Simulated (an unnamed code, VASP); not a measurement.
One calculation of Ge, two programs

INCAR

```
PREC = Accurate
ENCUT = 520
EDIFF = 1E-7
ISMEAR = 0
SIGMA = 0.1
LREAL = False
LASPH = True
NELM = 100
ALGO = Normal
ISIF = 2
LWAVE = False
LCHARG = False
LDIPOL = True
IDIPOL = 3
DIPOL = 0.5 0.5 0.500
GGA = PE
IVDW = 12
NBANDS = 21
```

KPOINTS

```
Automatic mesh
0
Gamma
  12 12 1
```

POSCAR

```
Ge
1.0
    4.1590000000      0.0000000000      0.0000000000
   -2.0795000000      3.6017996543      0.0000000000
    0.0000000000      0.0000000000     28.0000000000
Ge
2
Direct
    0.3333333333      0.6666666667      0.5026250000
    0.6666666667      0.3333333333      0.4973750000
```

Input for the unnamed code:

```yaml
crystal:
  lattice:
    - [4.159, 0.0, 0.0]
    - [-2.0795, 3.6017996543, 0.0]
    - [0.0, 0.0, 28.0]
  atoms:
    - { symbol: Ge, position: [0.3333333333, 0.6666666667, 0.502625] }
    - { symbol: Ge, position: [0.6666666667, 0.3333333333, 0.497375] }
  periodic: [true, true, false]
basis:
  ecutwfc: 420
kpoints:
  mp_grid: { grid: [12, 12, 1] }
hamiltonian:
  xc: pbe
  pseudopotentials: { kind: paw, paw: { folder: soft_1 } }
  dispersion: d3bj
scf:
  occupations: { method: gaussian, width: 0.1 }
output:
  forces: true
  stress: true
  eigenvalues: true
```

Alike in both runs: task single point; functional PBE; dispersion D3(BJ); k mesh 12 × 12 × 1; occupations gaussian, width 0.1 eV; no spin polarisation.

```csv
,VASP,unnamed code
version,VASP 6.6.1,unnamed code
potentials or method,"VASP PAW PBE potentials, release 64 (Ge_d)","scalar-relativistic, plane waves, PAW"
plane-wave cutoff (eV),520,420
valence electrons in the cell,28,28
```

|  | VASP | unnamed code | unnamed code less VASP |
| --- | --- | --- | --- |
| gap on the k mesh at the Fermi level (eV) | none | none | - |
| rms of the force components (eV/Å) | 0.190 | 0.192 | +0.0021 |

Atom by atom the forces differ by 0.002 eV/Å (rms over components). A gap of «none» marks a metal or a gap that the smearing closes.

Time and hardware:

|  | unnamed code | VASP |
| --- | --- | --- |
| wall time | 15 s | not given |
| run on | 1 thread | 1 core |
| processor | Arm Neoverse N1 | Intel Xeon 8259CL |
| launch command | `dft run input.yaml --threads 1 --pin off --max-ram 3072MiB --backend cpu --events-out ev --progress --plain --runs-dir out` | `mpirun -np 1 vasp_std > vasp.out` |

Each time is that of a single run on a shared host, so it is rough. A time includes anything else that the run computed. The unnamed code was a development build.
